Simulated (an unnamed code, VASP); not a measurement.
# One calculation of Li3B2H9, two programs

The input INCAR:

```
PREC = Accurate ; ENCUT = 520
EDIFF = 1E-7 ; ISMEAR = 0
SIGMA = 0.1 ; LREAL = F
LASPH = T ; NELM = 60
ALGO = Normal ; ISIF = 2
LWAVE = F ; LCHARG = F
GGA = PE ; NBANDS = 25
```

KPOINTS

```
regular mesh
0
Gamma
  4 4 4
```

POSCAR

```
Li3B2H9
1.0
    4.4305745512      0.0000000000      0.0000000000
    2.0610904669      4.7714468153      0.0000000000
    0.0291467069      2.2299500819      6.3990776329
Li B H
3 2 9
Direct
    0.3898576192      0.3153532870      0.2037457172
    0.7063306543      0.6191312008      0.6426272511
    0.9980924630      0.9810937390      0.4758068195
    0.2371969801      0.5506041432      0.7751168499
    0.8263212693      0.4720307324      0.2718313121
    0.5300718219      0.6194575979      0.2162587785
    0.9685686788      0.6321728265      0.2012983829
    0.9261995997      0.2614055813      0.2028302410
    0.4902769381      0.4754174403      0.8909047726
    0.1270574566      0.3623889671      0.8344458298
    0.0347834429      0.7932391165      0.7776471354
    0.8891148432      0.3720653089      0.4636455172
    0.3054846931      0.5596477149      0.5974483708
    0.5706435398      0.9859923445      0.4463930220
```

Input for the unnamed code:

```yaml
crystal:
  lattice:
    - [4.4305745512, 0.0, 0.0]
    - [2.0610904669, 4.7714468153, 0.0]
    - [0.0291467069, 2.2299500819, 6.3990776329]
  atoms:
    - { symbol: Li, position: [0.3898576192, 0.315353287, 0.2037457172] }
    - { symbol: Li, position: [0.7063306543, 0.6191312008, 0.6426272511] }
    - { symbol: Li, position: [0.998092463, 0.981093739, 0.4758068195] }
    - { symbol: B, position: [0.2371969801, 0.5506041432, 0.7751168499] }
    - { symbol: B, position: [0.8263212693, 0.4720307324, 0.2718313121] }
    - { symbol: H, position: [0.5300718219, 0.6194575979, 0.2162587785] }
    - { symbol: H, position: [0.9685686788, 0.6321728265, 0.2012983829] }
    - { symbol: H, position: [0.9261995997, 0.2614055813, 0.202830241] }
    - { symbol: H, position: [0.4902769381, 0.4754174403, 0.8909047726] }
    - { symbol: H, position: [0.1270574566, 0.3623889671, 0.8344458298] }
    - { symbol: H, position: [0.0347834429, 0.7932391165, 0.7776471354] }
    - { symbol: H, position: [0.8891148432, 0.3720653089, 0.4636455172] }
    - { symbol: H, position: [0.3054846931, 0.5596477149, 0.5974483708] }
    - { symbol: H, position: [0.5706435398, 0.9859923445, 0.446393022] }
basis:
  ecutwfc: 420
kpoints:
  mp_grid: { grid: [4, 4, 4] }
hamiltonian:
  xc: pbe
scf:
  occupations: { method: gaussian, width: 0.1 }
  lower_state_search: "off"
output:
  forces: true
  stress: true
  eigenvalues: true
```

Change from the starting cell: the structure that the rattled cell fell into.

Alike in both runs: task single point; functional PBE; k mesh 4 × 4 × 4; occupations gaussian, width 0.1 eV; no spin polarisation.

|  | VASP | unnamed code |
| --- | --- | --- |
| version | VASP 6.6.1 | unnamed code |
| potentials or method | VASP PAW PBE potentials, release 64 (Li_sv, B, H) | scalar-relativistic, plane waves, PAW |
| plane-wave cutoff (eV) | 520 | 420 |
| valence electrons in the cell | 24 | 24 |

The unnamed code gave:

| Property | Result |
| --- | --- |
| gap on the k mesh at the Fermi level (eV) | 4.56 |
| least direct gap on the mesh (eV) | 4.78 |
| rms of the force components (eV/Å) | 0.014 |

Which values does VASP return?

gap on the k mesh at the Fermi level (eV): 4.56; least direct gap on the mesh (eV): 4.77; rms of the force components (eV/Å): 0.013.

Atom by atom the forces differ by 0.005 eV/Å (rms over components). With one functional, cell and mesh, what is left measures potentials, basis and numerics.

Noted on VASP's run: the cutoff is under 1.25 times that of the potentials, so the pressure is a little rough.

Run times:

|  | unnamed code | VASP |
| --- | --- | --- |
| wall time | 7.8 s | not given |
| run on | 1 thread | 1 core |
| processor | Intel Xeon at 2.7 GHz | Intel Xeon 6975P-C (Granite Rapids) |
| launch command | `dft run input.yaml --threads 1 --pin off --max-ram 2560MiB --backend cpu --events-out ev --progress --plain --runs-dir out` | `mpirun -np 1 vasp_std > vasp.out` |

Each run was timed once on a shared host, so it is rough. A time includes anything else that the run computed. The unnamed code was a development build.
